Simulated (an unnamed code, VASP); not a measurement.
# GdO: VASP beside the unnamed code

```
CELL_PARAMETERS angstrom
0.00000 2.69613 2.69613
2.69613 0.00000 2.69613
2.69613 2.69613 0.00000
ATOMIC_POSITIONS crystal
Gd 0.00000 0.00000 0.00000
O 0.75000 0.75000 0.75000
```

Alike in both runs: task single point; functional PBE; k mesh 13 × 13 × 13; occupations fermi-dirac, width 0.08 eV; collinear spin.

|  | VASP | unnamed code |
| --- | --- | --- |
| version | VASP 6.6.1 | unnamed code |
| potentials or method | VASP PAW PBE potentials, release 64 (Gd, O), cutoff 520 eV | all-electron LAPW, scalar-relativistic |

```csv
,VASP,unnamed code,unnamed code less VASP
pressure (GPa),-0.1,-0.1,-0.04
net moment per atom (μB),3.77,3.76,-0.014
size of the moment on the site where the two differ most (μB),6.86,7.00,+0.146
```

Site moments also hang on the region over which each program counts them. The unnamed code ran all-electron here, and VASP with PAW potentials.

Spin-orbit coupling is off throughout.
